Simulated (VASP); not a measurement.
# Se (P3_121) in VASP: further runs

Se is run at these levels: PBE; tasks: single point.

Program: VASP 6.6.1. These are calculated values, not measurements. Logs are shortened: lines on timing, memory, paths and dates and some standing lists are left out, and cuts for length are marked.

### 1 The cell of the first run

The structure is trigonal, space group P3_121 (No. 152). Conventional cell: a = 4.520 Å, b = 4.520 Å, c = 5.045 Å, α = 90.00°, β = 90.00°, γ = 120.00°. Se (site symmetry 2) has 2 Se at 2.40 Å within 3.2 Å.

### 2 Single point, PBE

File INCAR:

```
PREC = Accurate ; ENCUT = 500
EDIFF = 1E-6 ; ISMEAR = -1
SIGMA = 0.6 ; LREAL = F
LASPH = T ; NELM = 120
ALGO = Normal ; ISIF = 2
LWAVE = F ; LCHARG = F
GGA = PE ; NBANDS = 16
GGA_COMPAT = F
```

File KPOINTS:

```
Automatic mesh
0
Gamma
  8 8 6
```

File POSCAR:

```
Se
1.0
    4.5203796332      0.0000000000      0.0000000000
   -2.2601898166      3.9147635971      0.0000000000
    0.0000000000      0.0000000000      5.0453124951
Se
3
Direct
    0.2189274285      0.0000000000      0.3333333333
    1.0000000000      0.2189274285      0.6666666667
    0.7810725715      0.7810725715      0.0000000000
```

Potentials or basis: VASP PAW PBE potentials, release 64 (Se).

On the command line:

```console
> cat potpaw_PBE.64/Se/POTCAR > POTCAR
> mpirun -np 1 vasp_std > vasp.out
```

OUTCAR:

```text
PREC = Accurate
   ENCUT = 500
   EDIFF = 1E-6
   ISMEAR = -1
   LREAL = F
   LASPH = T
   NELM = 120
   ISIF = 2
   GGA = PE

 ion  position               nearest neighbor table
   1  0.219  0.000  0.333-   3 2.40   2 2.40
   2  0.000  0.219  0.667-   3 2.40   1 2.40
   3  0.781  0.781  0.000-   2 2.40   1 2.40

  LATTYP: Found a hexagonal cell.
 ALAT       =     4.5203796332
 C/A-ratio  =     1.1161258355

  Lattice vectors:

 A1 = (   4.5203796332,   0.0000000000,   0.0000000000)
 A2 = (  -2.2601898166,   3.9147635971,   0.0000000000)
 A3 = (   0.0000000000,   0.0000000000,   5.0453124951)

Analysis of symmetry for initial positions (statically):
=====================================================================
 Subroutine PRICEL returns:
 Original cell was already a primitive cell.

 Routine SETGRP: Setting up the symmetry group for a
 hexagonal supercell.

 Subroutine GETGRP returns: Found  6 space group operations
 (whereof  2 operations were pure point group operations)
 out of a pool of 24 trial point group operations.

The static configuration has the point symmetry C_2 .
 The point group associated with its full space group is D_3 .

Analysis of symmetry for dynamics (positions and initial velocities):
=====================================================================
 Subroutine PRICEL returns:
 Original cell was already a primitive cell.

 Routine SETGRP: Setting up the symmetry group for a
 hexagonal supercell.

 Subroutine GETGRP returns: Found  6 space group operations
 (whereof  2 operations were pure point group operations)
 out of a pool of 24 trial point group operations.

The dynamic configuration has the point symmetry C_2 .
 The point group associated with its full space group is D_3 .

 Subroutine INISYM returns: Found  6 space group operations
 (whereof  2 operations are pure point group operations),
 and found     1 'primitive' translations

----------------------------------------------------------------------------------------

                                     Primitive cell

  volume of cell :      89.2829

  direct lattice vectors                    reciprocal lattice vectors
     4.520379633  0.000000000  0.000000000     0.221220358  0.127721633  0.000000000
    -2.260189817  3.914763597  0.000000000     0.000000000  0.255443266  0.000000000
     0.000000000  0.000000000  5.045312495     0.000000000  0.000000000  0.198203778

  length of vectors
     4.520379633  4.520379633  5.045312495     0.255443266  0.255443266  0.198203778
[... 84 lines left out ...]
   LREAL  =      F    real-space projection
   EDIFFG = 0.1E-04   stopping-criterion for IOM
   NSW    =      0    number of steps for IOM
   IBRION =     -1    ionic relax: 0-MD 1-quasi-New 2-CG
   NFREE  =      0    steps in history (QN), initial steepest desc. (CG)
   ISIF   =      2    stress and relaxation
   ISYM   =      2    0-nonsym 1-usesym 2-fastsym
   POTIM  = 0.5000    time-step for ionic-motion
   TEBEG  =    0.0;   TEEND  =   0.0 temperature during run
   PSTRESS=    0.0 pullay stress
   NELECT =      18.0000    total number of electrons
   NUPDOWN=      -1.0000    fix difference up-down
   EMIN   =  10.00;   EMAX   =-10.00  energy-range for DOS
   EFERMI =   0.00;   METHOD = LEGACY
   ISMEAR =    -1;   SIGMA  =   0.60  broadening in eV -4-tet -1-fermi 0-gaus
   EFERMI_NEDOS =   21; number of points for ismear=-14 and -15
   IALGO  =     38    algorithm
   IMIX   =      4    mixing-type and parameters
     AMIX     =   0.40;   BMIX     =  1.00
     AMIX_MAG =   1.60;   BMIX_MAG =  1.00
  volume/ion in A,a.u.               =      29.76       200.84
  Fermi-wavevector in a.u.,A,eV,Ry     =   0.959937  1.814018 12.537489  0.921479
  Thomas-Fermi vector in A             =   2.089177
   LORBIT       =      0    0 simple, 1 ext, 2 COOP (PROOUT), +10 PAW based schemes
   GGA     = PE    functional components
   LHFCALC =     F    Hartree Fock is set to
   AEXX    =    0.0000 exact exchange contribution
   IVDW    =     0    specifies the selected vdW correction
   LEPSILON=     F    determine dielectric tensor
   LRPA    =     F    only Hartree local field effects (RPA)
 non-spin polarized calculation
  energy-cutoff  :      500.00
  volume of cell :       89.28
 maximum number of plane-waves:      2288
 NGX is ok and might be reduce to    36

 number of electron      18.0000001 magnetization

 Free energy of the ion-electron system (eV)
  ---------------------------------------------------
  ext. energy  EPLUGINS =         0.00000000
  ---------------------------------------------------
  free energy    TOTEN  =       -11.01189247 eV

  energy without entropy =       -9.43469987  energy(sigma->0) =      -10.22329617

 E-fermi :   2.3959     XC(G=0):  -8.4450

 val. band max:        1.8221693197   @ k =   0.5000   0.0000   0.5000
 cond. band min:       2.9896599516   @ k =   0.3750   0.2500   0.5000
 fundamental gap:      1.1674906319
 Fermi energy:         2.3958555652

 k-point     1 :       0.0000    0.0000    0.0000
  band No.  band energies     occupation
      1     -13.5222      2.00000
      2      -9.7151      2.00000
      3      -9.7151      2.00000
      4      -1.8718      1.99837
      5      -1.8718      1.99837
      6      -1.5744      1.99733
[... 433 lines left out ...]
      3      -9.1937      2.00000
      4      -2.9543      1.99973
      5      -2.7383      1.99962
      6      -1.2301      1.99526
[... 8 lines left out ...]
     15      10.3537      0.00000
     16      11.2355      0.00000

 [... further k-points ...]

------------------------ aborting loop because EDIFF is reached ----------------------------------------

  FORCE on cell =-STRESS in cart. coord.  units (eV):
  Direction    XX          YY          ZZ          XY          YZ          ZX
  --------------------------------------------------------------------------------------
  -------------------------------------------------------------------------------------
  Total        0.7493351      0.7493351      1.9157211      0.0000000      0.0000000      0.0000000
  in kB       13.4467751     13.4467751     34.3775039      0.0000000      0.0000000      0.0000000
  external PRESSURE =      20.4236847 kB  Pullay stress =       0.0000000 kB

 VOLUME and BASIS-vectors are now :
 -----------------------------------------------------------------------------
  energy-cutoff  :      500.00
  volume of cell :       89.28
      direct lattice vectors                 reciprocal lattice vectors
     4.520379633  0.000000000  0.000000000     0.221220358  0.127721633  0.000000000
    -2.260189817  3.914763597  0.000000000     0.000000000  0.255443266  0.000000000
     0.000000000  0.000000000  5.045312495     0.000000000  0.000000000  0.198203778

 POSITION                                       TOTAL-FORCE (eV/Angst)
 -----------------------------------------------------------------------------------
      0.98964      0.00000      1.68177         0.440239     -0.000000     -0.000000
     -0.49482      0.85705      3.36354        -0.220120      0.381258      0.000000
      1.76537      3.05771      0.00000        -0.220120     -0.381258     -0.000000
 -----------------------------------------------------------------------------------
    total drift:                                0.000000      0.000001     -0.000000

  FREE ENERGIE OF THE ION-ELECTRON SYSTEM (eV)
  ---------------------------------------------------
  free  energy   TOTEN  =       -11.0118924681 eV

  energy  without entropy=       -9.4346998694  energy(sigma->0) =      -10.22329617
```

OSZICAR:

```text
N       E                     dE             d eps       ncg     rms          rms(c)
DAV:   1     0.812299736119E+02    0.81230E+02   -0.68573E+03  1600   0.891E+02
DAV:   2    -0.557354161936E+01   -0.86804E+02   -0.82443E+02  2144   0.150E+02
DAV:   3    -0.110242054348E+02   -0.54507E+01   -0.54231E+01  1920   0.432E+01
DAV:   4    -0.110662856729E+02   -0.42080E-01   -0.42064E-01  2152   0.449E+00
DAV:   5    -0.110666004026E+02   -0.31473E-03   -0.31473E-03  1960   0.384E-01    0.656E+00
DAV:   6    -0.110263123023E+02    0.40288E-01   -0.22598E-02  1984   0.931E-01    0.402E+00
DAV:   7    -0.110120876309E+02    0.14225E-01   -0.46168E-02  1904   0.132E+00    0.165E-01
DAV:   8    -0.110117791981E+02    0.30843E-03   -0.46237E-03  1880   0.407E-01    0.709E-02
DAV:   9    -0.110118575580E+02   -0.78360E-04   -0.17339E-04  2248   0.811E-02    0.243E-02
DAV:  10    -0.110118894969E+02   -0.31939E-04   -0.26956E-05  1872   0.336E-02    0.580E-03
DAV:  11    -0.110118922722E+02   -0.27754E-05   -0.39581E-06  2176   0.119E-02    0.269E-03
DAV:  12    -0.110118924681E+02   -0.19585E-06   -0.59345E-07  1456   0.489E-03
   1 F= -.11011892E+02 E0= -.10223296E+02  d E =-.157719E+01
```

stdout:

```text
POSCAR found type information on POSCAR Se
 POSCAR found :  1 types and       3 ions
 scaLAPACK will be used
 LDA part: xc-table for (Slater+PW92), standard interpolation
 POSCAR, INCAR and KPOINTS ok, starting setup
 FFT: planning ... GRIDC
 FFT: planning ... GRID_SOFT
 FFT: planning ... GRID
 WAVECAR not read
 entering main loop
```

It took 43 s on 1 thread of Intel Xeon (Emerald Rapids), shared host; peak memory 0.23 GiB.

Results:

```
Free energy            : -11.0119 eV
Pressure               : 2.0 GPa
Largest force          : 0.440 eV/Å
Band gap on the k mesh : 1.17 eV (least direct gap 1.26 eV)
```

Forces on the atoms (eV/Å):
```
Se   0.440  0.000  0.000
Se  -0.220  0.381  0.000
Se  -0.220 -0.381  0.000
```

Levels at points of the mesh, in eV from the valence-band top:
```
           k point  band 7  band 8  band 9  band 10  band 11  band 12
(0.00, 0.00, 0.00)   -1.85   -1.85   -0.33     1.95     1.95     2.31
(0.50, 0.00, 0.00)   -2.59   -1.68   -0.87     2.02     2.44     3.86
(0.00, 0.00, 0.50)   -1.33   -1.33   -0.96     1.37     1.39     1.39
(0.50, 0.00, 0.50)   -1.58   -1.13    0.00     1.58     2.66     2.95
```

Caveat: so wide a smearing shifts energies and pressures.

### 3 Single point, PBE

File INCAR:

```
ALGO = Normal
EDIFF = 1E-6
ENCUT = 500
GGA = PE
GGA_COMPAT = False
ISIF = 2
ISMEAR = -1
LASPH = True
LCHARG = True
LELF = True
LREAL = False
LVHAR = True
LWAVE = False
NBANDS = 16
NELM = 120
PREC = Accurate
SIGMA = 1.0
```

File KPOINTS:

```
k-points
0
Gamma
  8 8 6
```

POSCAR is that of step 2.

Potentials or basis: VASP PAW PBE potentials, release 64 (Se).

On the command line:

```console
> cat potpaw_PBE.64/Se/POTCAR > POTCAR
> mpirun -np 1 vasp_std > vasp.out
```

Run time: 57 s. Hardware: 1 thread of Intel Xeon 8481C, shared host; peak memory 0.23 GiB.

The run converged. Its results:

```
Free energy            : -12.6101 eV
Pressure               : 5.8 GPa
Largest force          : 1.306 eV/Å
Band gap on the k mesh : 1.19 eV (least direct gap 1.29 eV)
```

Forces on the atoms (eV/Å):
```
Se   1.306  0.000  0.000
Se  -0.653  1.131  0.000
Se  -0.653 -1.131  0.000
```

Stress tensor (GPa, compression positive):
```
4.43 0.00 0.00
0.00 4.43 0.00
0.00 0.00 8.48
```

Levels at points of the mesh, in eV from the valence-band top:
| k point | band 7 | band 8 | band 9 | band 10 | band 11 | band 12 |
| --- | --- | --- | --- | --- | --- | --- |
| (0.00, 0.00, 0.00) | -1.87 | -1.87 | -0.34 | 1.98 | 1.98 | 2.34 |
| (0.50, 0.00, 0.00) | -2.59 | -1.68 | -0.88 | 2.04 | 2.45 | 3.87 |
| (0.00, 0.00, 0.50) | -1.35 | -1.35 | -0.98 | 1.40 | 1.41 | 1.41 |
| (0.50, 0.00, 0.50) | -1.58 | -1.14 | 0.00 | 1.61 | 2.68 | 2.98 |

Caveat: the cell stands under pressure; so wide a smearing shifts energies and pressures; forces of over 1 eV/Å act on the atoms, so gaps and moduli don't describe the material at rest.

### 4 Single point, PBE

File INCAR:

```
PREC = Accurate ; ENCUT = 500
EDIFF = 1E-6 ; ISMEAR = -1
SIGMA = 0.03 ; LREAL = F
LASPH = T ; NELM = 120
ALGO = Normal ; ISIF = 2
LWAVE = F ; LCHARG = F
GGA = PE ; NBANDS = 16
GGA_COMPAT = F
```

File KPOINTS:

```
regular mesh
0
Gamma
  8 8 6
```

POSCAR is that of step 3.

On the command line:

```console
> cat potpaw_PBE.64/Se/POTCAR > POTCAR
> mpirun -np 1 vasp_std > vasp.out
```

Run time: 49 s. Hardware: 1 thread of Intel Xeon (Emerald Rapids), shared host; peak memory 0.24 GiB.

It converged, with:

```yaml
Free_energy: -10.5107 eV
Pressure: 0.1 GPa
Largest_force: 0.023 eV/Å
Band_gap_on_the_k_mesh: 1.13 eV (least direct gap 1.22 eV)
```

Forces on the atoms (eV/Å):
```
Se   0.023  0.000  0.000
Se  -0.012  0.020  0.000
Se  -0.012 -0.020  0.000
```

Levels at points of the mesh, in eV from the valence-band top:
```
           k point  band 7  band 8  band 9  band 10  band 11  band 12
(0.00, 0.00, 0.00)   -1.85   -1.85   -0.31     1.93     1.93     2.30
(0.50, 0.00, 0.00)   -2.59   -1.69   -0.87     2.00     2.42     3.85
(0.00, 0.00, 0.50)   -1.32   -1.32   -0.95     1.34     1.38     1.38
(0.50, 0.00, 0.50)   -1.58   -1.13    0.00     1.54     2.64     2.93
```

A k mesh can miss the band edges.

### 5 Overview

```tsv
smearing	gap on the mesh (eV)	pressure (GPa)	largest force (eV/Å)
fermi-dirac 0.6 eV	1.17	2.0	0.44
fermi-dirac 1 eV	1.19	5.8	1.31
fermi-dirac 0.03 eV	1.13	0.1	0.02
```

Alike in all rows: task single point; level PBE; potentials or basis VASP PAW PBE potentials, release 64 (Se); no spin polarisation; cell as given; k mesh 8 × 8 × 6; cutoff (eV) 500.

Caveats: so wide a smearing shifts energies and pressures (at least some runs); the cell stands under pressure (at least some runs); forces of over 1 eV/Å act on the atoms, so gaps and moduli don't describe the material at rest (at least some runs).

Total energies depend on the potentials used, so only differences within one code and one set of settings carry meaning.
